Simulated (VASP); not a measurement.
Crystal: CoO.

```
Co O
1.0
     4.30000    2.15000    2.15000
     2.15000    4.30000    2.15000
     2.15000    2.15000    4.30000
Co O
2 2
Direct
  0.00000 0.00000 0.00000
  0.50000 0.50000 0.50000
  0.24720 0.24410 0.25000
  0.75370 0.75110 0.74750
```

* Program: VASP 6.6.1
* Task: relaxation of the atoms
* Functional: PBE
* Potentials or basis: VASP PAW PBE potentials, release 64 (Co, O)
* Cutoff: 520 eV
* k mesh: 1 × 1 × 1
* Occupations: fermi-dirac, width 0.1 eV
* Spin: collinear spin, ferromagnetic start
* Starting moments: [2.7, 2.7, 0.0, 0.0] μB
* Hubbard terms: Co d U = 5.0 eV

At the start: pressure -3.4 GPa; volume 9.94 Å³/atom.

Question: Where does the relaxation end?

Answer: Over 22 steps the energy falls by 623.0 meV/atom at a fixed cell; space group Fm-3m (No. 225, to 0.1 Å) before, R-3m (No. 166, to 0.1 Å); moment 4.32 μB per cell.

The path:
```tsv
step	energy change (eV)	largest force (eV/Å)	pressure (GPa)
1	0.0000	1.6270	-3.41
2	-0.2488	1.7598	-4.28
3	-1.1461	2.4841	-4.42
4	-2.0505	2.9461	39.64
5	-2.1980	2.4575	22.39
6	-2.3298	2.9140	27.69
7	-2.3333	2.7860	26.76
8	-2.4041	1.8308	29.70
9	-2.4116	1.6475	28.92
10	-2.4773	0.6903	27.54
11	-2.4900	0.2076	26.84
12	-2.4914	0.0975	26.70
13	-2.4915	0.1229	26.63
14	-2.4919	0.0524	26.59
15	-2.4919	0.0563	26.59
16	-2.4920	0.0334	26.62
17	-2.4921	0.0198	26.63
18	-2.4921	0.0254	26.66
19	-2.4921	0.0174	26.63
20	-2.4921	0.0123	26.64
21	-2.4921	0.0161	26.64
22	-2.4921	0.0078	26.64
```

Final structure:
```
Co O
1.0
     4.30000    2.15000    2.15000
     2.15000    4.30000    2.15000
     2.15000    2.15000    4.30000
Co O
2 2
Direct
  0.00161 0.99742 0.99939
  0.49981 0.49923 0.49938
  0.20147 0.20078 0.20713
  0.79801 0.79776 0.79159
```

Caveat: the k points lie up to 2.42 Å⁻¹ apart, too coarse for converged energies, forces and pressures.

The PBE+U relaxation behind this (4 atoms in its input) took 20 min on one MPI rank of Intel Xeon (Emerald Rapids). The command was `mpirun -np 1 vasp_gam > vasp.out`. The host was shared with other jobs.
